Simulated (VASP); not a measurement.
# MoSeS in VASP: single point with PBEsol+D3(BJ)

Aim: the single point of MoSeS with PBEsol+D3(BJ).

Everything below comes from runs of VASP 6.6.1. Logs are shortened: lines on timing, memory, paths and dates and some standing lists are left out, and cuts for length are marked.

### 1 The cell of the first run

The cell holds a slab with vacuum, 3 atoms: a = 3.225 Å, b = 3.225 Å, c = 24.520 Å, α = 90.00°, β = 90.00°, γ = 120.00°.

### 2 Single point, PBEsol+D3(BJ)

INCAR

```
SYSTEM = MoSeS
  PREC = Accurate
  ENCUT = 400
  EDIFF = 1E-6
  ISMEAR = 0
  SIGMA = 0.04
  LREAL = .False.
  LASPH = .True.
  NELM = 120
  ALGO = Normal
  ISIF = 2
  LWAVE = .False.
  LCHARG = .False.
  LDIPOL = .True.
  IDIPOL = 3
  DIPOL = 0.5 0.5 0.628
  GGA = PS
  IVDW = 12
  NBANDS = 20
  GGA_COMPAT = .False.
  NELMDL = -8
```

KPOINTS

```
regular mesh
0
Gamma
  12 12 1
  0 0 0
```

POSCAR

```
MoSeS
1.0
    3.2249216619      0.0000000000      0.0000000000
   -1.6124608309      2.7928640844      0.0000000000
    0.0000000000      0.0000000000     24.5200000000
S Mo Se
1 1 1
Direct
    0.6666666667      0.3333333333      0.5645608806
    0.3333333333      0.6666666667      0.6260062306
    0.6666666667      0.3333333333      0.6948106158
```

Potentials or basis: VASP PAW PBE potentials, release 64 (S, Mo_sv, Se).

The run is started by

```bash
$ cat potpaw_PBE.64/S/POTCAR potpaw_PBE.64/Mo_sv/POTCAR potpaw_PBE.64/Se/POTCAR > POTCAR
$ mpirun -np 1 vasp_std > vasp.out
```

OUTCAR:

```text
SYSTEM = MoSeS
   PREC = Accurate
   ENCUT = 400
   EDIFF = 1E-6
   ISMEAR = 0
   LREAL = .False.
   LASPH = .True.
   NELM = 120
   ISIF = 2
   GGA = PS
   IVDW = 12
   NELMDL = -8
 IVDW          = 12

 ion  position               nearest neighbor table
   1  0.667  0.333  0.565-   2 2.40   2 2.40   2 2.40
   2  0.333  0.667  0.626-   1 2.40   1 2.40   1 2.40   3 2.51   3 2.51   3 2.51
   3  0.667  0.333  0.695-   2 2.51   2 2.51   2 2.51

  LATTYP: Found a hexagonal cell.
 ALAT       =     3.2249216619
 C/A-ratio  =     7.6032854657

  Lattice vectors:

 A1 = (   3.2249216619,   0.0000000000,   0.0000000000)
 A2 = (  -1.6124608309,   2.7928640844,   0.0000000000)
 A3 = (   0.0000000000,   0.0000000000,  24.5200000000)

Analysis of symmetry for initial positions (statically):
=====================================================================
 Subroutine PRICEL returns:
 Original cell was already a primitive cell.

 Routine SETGRP: Setting up the symmetry group for a
 hexagonal supercell.

 Subroutine GETGRP returns: Found  6 space group operations
 (whereof  6 operations were pure point group operations)
 out of a pool of 24 trial point group operations.

The static configuration has the point symmetry C_3v.

Analysis of symmetry for dynamics (positions and initial velocities):
=====================================================================
 Subroutine PRICEL returns:
 Original cell was already a primitive cell.

 Routine SETGRP: Setting up the symmetry group for a
 hexagonal supercell.

 Subroutine GETGRP returns: Found  6 space group operations
 (whereof  6 operations were pure point group operations)
 out of a pool of 24 trial point group operations.

The dynamic configuration has the point symmetry C_3v.

 Subroutine INISYM returns: Found  6 space group operations
 (whereof  6 operations are pure point group operations),
 and found     1 'primitive' translations

----------------------------------------------------------------------------------------

                                     Primitive cell

  volume of cell :     220.8459

  direct lattice vectors                    reciprocal lattice vectors
     3.224921662  0.000000000  0.000000000     0.310085052  0.179027688  0.000000000
    -1.612460831  2.792864084  0.000000000     0.000000000  0.358055376  0.000000000
     0.000000000  0.000000000 24.520000000     0.000000000  0.000000000  0.040783034

  length of vectors
     3.224921662  3.224921662 24.520000000     0.358055376  0.358055376  0.040783034

  position of ions in fractional coordinates (direct lattice)
     0.666666667  0.333333333  0.564560881
     0.333333333  0.666666667  0.626006231
     0.666666667  0.333333333  0.694810616

  ion indices of the primitive-cell ions
   primitive index   ion index
                 1           1
                 2           2
                 3           3

----------------------------------------------------------------------------------------

 KPOINTS: regular mesh

Automatic generation of k-mesh.
 Grid dimensions read from file:
 generate k-points for:   12   12    1

 Generating k-lattice:

  Cartesian coordinates                     Fractional coordinates (reciprocal lattice)
     0.025840421  0.014918974  0.000000000     0.083333333  0.000000000  0.000000000
     0.000000000  0.029837948  0.000000000     0.000000000  0.083333333  0.000000000
     0.000000000  0.000000000  0.040783034     0.000000000  0.000000000  1.000000000

  Length of vectors
     0.029837948  0.029837948  0.040783034

  Shift w.r.t. Gamma in fractional coordinates (k-lattice)
     0.000000000  0.000000000  0.000000000

 Subroutine IBZKPT returns following result:
 ===========================================

 Found     19 irreducible k-points:

 Following reciprocal coordinates:
            Coordinates               Weight
  0.000000  0.000000  0.000000      1.000000
  0.083333 -0.000000  0.000000      6.000000
  0.166667  0.000000  0.000000      6.000000
  0.250000  0.000000  0.000000      6.000000
  0.333333  0.000000  0.000000      6.000000
  0.416667 -0.000000  0.000000      6.000000
[... 11 lines left out ...]
  0.333333  0.250000  0.000000     12.000000
  0.333333  0.333333  0.000000      2.000000
   k-points           NKPTS =     19   k-points in BZ     NKDIM =     19   number of bands    NBANDS=     20
   number of dos      NEDOS =    301   number of ions     NIONS =      3
   total plane-waves  NPLWV =  92160
   dimension x,y,z NGX =    24 NGY =   24 NGZ =  160
   dimension x,y,z NGXF=    48 NGYF=   48 NGZF=  320
   ions per type =               1   1   1
   NGX,Y,Z   is equivalent  to a cutoff of  12.37, 12.37, 10.85 a.u.
   NGXF,Y,Z  is equivalent  to a cutoff of  24.74, 24.74, 21.70 a.u.
 SYSTEM =  MoSeS
   PREC   = accura    normal or accurate (medium, high low for compatibility)
   ISTART =      0    job   : 0-new  1-cont  2-samecut
   ICHARG =      2    charge: 1-file 2-atom 10-const
   ISPIN  =      1    spin polarized calculation?
   LNONCOLLINEAR =      F non collinear calculations
   LSORBIT =      F    spin-orbit coupling
   LASPH  =      T    aspherical Exc in radial PAW
   ENCUT  =  400.0 eV  29.40 Ry    5.42 a.u.   5.26  5.26 39.99*2*pi/ulx,y,z
   NELM   =    120;   NELMIN=  2; NELMDL= -8     # of ELM steps
   EDIFF  = 0.1E-05   stopping-criterion for ELM
   LREAL  =      F    real-space projection
   EDIFFG = 0.1E-04   stopping-criterion for IOM
   NSW    =      0    number of steps for IOM
   IBRION =     -1    ionic relax: 0-MD 1-quasi-New 2-CG
   NFREE  =      0    steps in history (QN), initial steepest desc. (CG)
   ISIF   =      2    stress and relaxation
   ISYM   =      2    0-nonsym 1-usesym 2-fastsym
   POTIM  = 0.5000    time-step for ionic-motion
   TEBEG  =    0.0;   TEEND  =   0.0 temperature during run
   PSTRESS=    0.0 pullay stress
   NELECT =      26.0000    total number of electrons
   NUPDOWN=      -1.0000    fix difference up-down
   EMIN   =  10.00;   EMAX   =-10.00  energy-range for DOS
   EFERMI =   0.00;   METHOD = LEGACY
   ISMEAR =     0;   SIGMA  =   0.04  broadening in eV -4-tet -1-fermi 0-gaus
   EFERMI_NEDOS =   21; number of points for ismear=-14 and -15
   IALGO  =     38    algorithm
   IMIX   =      4    mixing-type and parameters
     AMIX     =   0.40;   BMIX     =  1.00
     AMIX_MAG =   1.60;   BMIX_MAG =  1.00
  volume/ion in A,a.u.               =      73.62       496.78
  Fermi-wavevector in a.u.,A,eV,Ry     =   0.802360  1.516241  8.759188  0.643782
  Thomas-Fermi vector in A             =   1.910023
   LORBIT       =      0    0 simple, 1 ext, 2 COOP (PROOUT), +10 PAW based schemes
   GGA     = PS    functional components
   LHFCALC =     F    Hartree Fock is set to
   AEXX    =    0.0000 exact exchange contribution
   IVDW    =    12    specifies the selected vdW correction
   LEPSILON=     F    determine dielectric tensor
   LRPA    =     F    only Hartree local field effects (RPA)
 non-spin polarized calculation
 Gauss-broadening in eV      SIGMA  =   0.04
  energy-cutoff  :      400.00
  volume of cell :      220.85
 maximum number of plane-waves:      4032
 NGX is ok and might be reduce to    24
   NGX = 11   NGY = 11   NGZ = 79

 dipolmoment           0.000000      0.000000      0.000016 electrons x Angstroem

 number of electron      25.9999999 magnetization

 dipolmoment           0.000000      0.000000     -0.035064 electrons x Angstroem

 Free energy of the ion-electron system (eV)
  ---------------------------------------------------
  ext. energy  EPLUGINS =         0.00000000
  ---------------------------------------------------
  free energy    TOTEN  =       -22.47556631 eV

  energy without entropy =      -22.47556631  energy(sigma->0) =      -22.47556631

 E-fermi :  -2.2089     XC(G=0):  -3.2161

 val. band max:       -2.5752785054   @ k =   0.0000   0.0000   0.0000
 cond. band min:      -1.0065696993   @ k =   0.3333   0.3333   0.0000
 fundamental gap:      1.5687088060
 Fermi energy:        -2.2088984657

 k-point     1 :       0.0000    0.0000    0.0000
  band No.  band energies     occupation
      1     -63.2795      2.00000
      2     -37.4853      2.00000
      3     -37.2705      2.00000
      4     -37.2705      2.00000
      5     -16.9254      2.00000
      6     -15.5385      2.00000
[... 12 lines left out ...]
     19       3.0530      0.00000
     20       3.1074      0.00000

 k-point     2 :       0.0833   -0.0000    0.0000
  band No.  band energies     occupation
      1     -63.2773      2.00000
      2     -37.4807      2.00000
      3     -37.2937      2.00000
      4     -37.2758      2.00000
      5     -16.8236      2.00000
      6     -15.4901      2.00000
[... 12 lines left out ...]
     19       3.2416      0.00000
     20       3.2517      0.00000

 k-point     3 :       0.1667    0.0000    0.0000
  band No.  band energies     occupation
      1     -63.2714      2.00000
      2     -37.4681      2.00000
      3     -37.3560      2.00000
      4     -37.2902      2.00000
      5     -16.5326      2.00000
      6     -15.3525      2.00000
[... 12 lines left out ...]
     19       3.6343      0.00000
     20       3.6707      0.00000

 k-point     4 :       0.2500    0.0000    0.0000
  band No.  band energies     occupation
      1     -63.2633      2.00000
      2     -37.4508      2.00000
      3     -37.4397      2.00000
      4     -37.3095      2.00000
      5     -16.0977      2.00000
      6     -15.1502      2.00000
[... 12 lines left out ...]
     19       4.2195      0.00000
     20       4.3047      0.00000

 k-point     5 :       0.3333    0.0000    0.0000
  band No.  band energies     occupation
      1     -63.2552      2.00000
      2     -37.5227      2.00000
      3     -37.4333      2.00000
      4     -37.3289      2.00000
      5     -15.6031      2.00000
      6     -14.9265      2.00000
[... 12 lines left out ...]
     19       4.8223      0.00000
     20       5.0225      0.00000

 k-point     6 :       0.4167   -0.0000    0.0000
  band No.  band energies     occupation
      1     -63.2493      2.00000
      2     -37.5826      2.00000
      3     -37.4206      2.00000
      4     -37.3429      2.00000
      5     -15.1870      2.00000
      6     -14.7430      2.00000
[... 12 lines left out ...]
     19       4.9112      0.00000
     20       5.1059      0.00000

 k-point     7 :       0.5000    0.0000    0.0000
  band No.  band energies     occupation
      1     -63.2471      2.00000
      2     -37.6044      2.00000
      3     -37.4159      2.00000
      4     -37.3480      2.00000
      5     -15.0202      2.00000
      6     -14.6689      2.00000
[... 12 lines left out ...]
     19       5.1060      0.00000
     20       5.3593      0.00000
[... 162 lines left out ...]
 k-point    15 :       0.3333    0.1667    0.0000
  band No.  band energies     occupation
      1     -63.2471      2.00000
      2     -37.5628      2.00000
      3     -37.4159      2.00000
      4     -37.3909      2.00000
      5     -15.0434      2.00000
      6     -14.6601      2.00000
[... 12 lines left out ...]
     19       5.5382      0.00000
     20       6.0779      0.00000

 k-point    16 :       0.4167    0.1667    0.0000
  band No.  band energies     occupation
      1     -63.2452      2.00000
      2     -37.5773      2.00000
      3     -37.4119      2.00000
      4     -37.3999      2.00000
      5     -14.8980      2.00000
      6     -14.5905      2.00000
[... 12 lines left out ...]
     19       6.0574      0.00000
     20       6.4983      0.00000

 k-point    17 :       0.2500    0.2500    0.0000
  band No.  band energies     occupation
      1     -63.2471      2.00000
      2     -37.5432      2.00000
      3     -37.4159      2.00000
      4     -37.4110      2.00000
      5     -15.0511      2.00000
      6     -14.6571      2.00000
[... 12 lines left out ...]
     19       5.4909      0.00000
     20       5.8816      0.00000

 k-point    18 :       0.3333    0.2500    0.0000
  band No.  band energies     occupation
      1     -63.2442      2.00000
      2     -37.5474      2.00000
      3     -37.4441      2.00000
      4     -37.4095      2.00000
      5     -14.8270      2.00000
      6     -14.5433      2.00000
[... 12 lines left out ...]
     19       5.3250      0.00000
     20       6.4715      0.00000

 k-point    19 :       0.3333    0.3333    0.0000
  band No.  band energies     occupation
      1     -63.2431      2.00000
      2     -37.5233      2.00000
      3     -37.4823      2.00000
      4     -37.4072      2.00000
      5     -14.7470      2.00000
      6     -14.4968      2.00000
[... 12 lines left out ...]
     19       4.6112      0.00000
     20       6.8528      0.00000

------------------------ aborting loop because EDIFF is reached ----------------------------------------

 vacuum level on the upper side and lower side of the slab       (xc-potential included)        -0.351         0.335

 Edisp (eV)   -0.78814

 E8    (eV) :    -0.5278

  FORCE on cell =-STRESS in cart. coord.  units (eV):
  Direction    XX          YY          ZZ          XY          YZ          ZX
  --------------------------------------------------------------------------------------
  -------------------------------------------------------------------------------------
  Total      -1.31462    -1.31462     0.15771    -0.00000     0.00000     0.00000
  in kB      -9.53722    -9.53722     1.14417    -0.00000     0.00000     0.00000
  external pressure =       -5.98 kB  Pullay stress =        0.00 kB

 VOLUME and BASIS-vectors are now :
 -----------------------------------------------------------------------------
  energy-cutoff  :      400.00
  volume of cell :      220.85
      direct lattice vectors                 reciprocal lattice vectors
     3.224921662  0.000000000  0.000000000     0.310085052  0.179027688  0.000000000
    -1.612460831  2.792864084  0.000000000     0.000000000  0.358055376  0.000000000
     0.000000000  0.000000000 24.520000000     0.000000000  0.000000000  0.040783034

 POSITION                                       TOTAL-FORCE (eV/Angst)
 -----------------------------------------------------------------------------------
      1.61246      0.93095     13.84303         0.000000     -0.000000     -0.132258
     -0.00000      1.86191     15.34967        -0.000000      0.000000      0.087951
      1.61246      0.93095     17.03676         0.000000     -0.000000      0.044307
 -----------------------------------------------------------------------------------
    total drift:                                0.000000     -0.000000      0.000108

  FREE ENERGIE OF THE ION-ELECTRON SYSTEM (eV)
  ---------------------------------------------------
  free  energy   TOTEN  =       -23.2637059751 eV

  energy  without entropy=      -23.2637059751  energy(sigma->0) =      -23.26370598

 vacuum level on the upper side and lower side of the slab         2.731         3.436
```

Run time: 98 s. Hardware: 1 thread of Intel Xeon (Emerald Rapids), shared host; peak memory 0.3 GiB.

Results:

```
Free energy                : -23.2637 eV
Largest force              : 0.132 eV/Å
Band gap on the k mesh     : 1.57 eV (least direct gap 1.62 eV)
Dispersion energy per atom : -0.263 eV
```

Forces in eV/Å, atoms in the order of the input:
```
S    0.000  0.000 -0.132
Mo   0.000  0.000  0.088
Se   0.000  0.000  0.044
```

Levels at points of the mesh, in eV from the valence-band top:
```csv
k point,band 11,band 12,band 13,band 14,band 15,band 16
"(0.00, 0.00, 0.00)",-1.26,-1.26,0.00,2.89,2.89,3.26
"(0.50, 0.00, 0.00)",-1.88,-0.77,-0.66,2.13,2.56,3.75
```

Caveat: the PAW data sets were made with another functional, which shifts forces and pressure a little.
